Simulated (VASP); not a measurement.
PrHRh3:

```
CELL_PARAMETERS angstrom
5.59640 0.00000 0.00000
-2.79820 4.84662 0.00000
0.00000 0.00000 5.58107
ATOMIC_POSITIONS crystal
Pr 0.00000 0.00000 0.50000
Pr 0.00000 0.00000 0.00000
H 0.66667 0.33333 0.50000
H 0.33333 0.66667 0.50000
Rh 0.50000 0.50000 0.75802
Rh 0.00000 0.50000 0.75802
Rh 0.50000 0.00000 0.75802
Rh 0.00000 0.50000 0.24198
Rh 0.50000 0.50000 0.24198
Rh 0.50000 0.00000 0.24198
```

The cell was generated, and may not be a known phase.

```yaml
Program: VASP 6.6.1
Task: relaxation of cell and atoms
Functional: PBE
Potentials_or_basis: VASP PAW PBE potentials, release 64 (Pr_3, H, Rh_pv), 4f in core
Cutoff: 500 eV
k_mesh: 4 × 4 × 3
Occupations: gaussian, width 0.2 eV
Spin: no spin polarisation
```

At the start: pressure -2.7 GPa; volume 15.14 Å³/atom.

Question: How do energy, volume and symmetry change on relaxing?

Answer: Over 9 steps the energy falls by 79.2 meV/atom and the volume is 15.28 Å³/atom (+0.9 %); space group P6/mmm (No. 191, to 0.1 Å) before and after.

Step by step:
| step | energy change (eV) | largest force (eV/Å) | pressure (GPa) | volume (Å³) |
| --- | --- | --- | --- | --- |
| 1 | 0.0000 | 0.2123 | -2.67 | 151.38 |
| 2 | -0.5364 | 0.1446 | 3.81 | 145.65 |
| 3 | -0.5530 | 0.1273 | 6.15 | 144.11 |
| 4 | -0.7641 | 0.1609 | -0.82 | 153.09 |
| 5 | -0.7661 | 0.1547 | -0.25 | 152.20 |
| 6 | -0.7732 | 0.1348 | 0.09 | 152.03 |
| 7 | -0.7817 | 0.0821 | 1.01 | 151.62 |
| 8 | -0.7851 | 0.0755 | 0.80 | 151.92 |
| 9 | -0.7922 | 0.0573 | 0.18 | 152.81 |

Final structure:
```
Pr H Rh
1.0
     5.31919    0.00000    0.00000
    -2.65959    4.60655    0.00000
     0.00000    0.00000    6.23634
Pr H Rh
2 2 6
Direct
  0.00000 0.00000 0.50000
  0.00000 0.00000 0.00000
  0.66667 0.33333 0.50000
  0.33333 0.66667 0.50000
  0.50000 0.50000 0.74639
  0.00000 0.50000 0.74639
  0.50000 0.00000 0.74639
  0.00000 0.50000 0.25361
  0.50000 0.50000 0.25361
  0.50000 0.00000 0.25361
```

Caveat: the k points lie up to 0.34 Å⁻¹ apart in the final cell; the relaxation stopped at a loose force limit of 0.08 eV/Å, so its end isn't a converged minimum.

The PBE cell relaxation behind this (10 atoms in its input) took 6.4 min (wall time) on one MPI rank of Intel Xeon 6975P-C (Granite Rapids). Command: `mpirun -np 1 vasp_std > vasp.out`. The host was shared with other jobs.
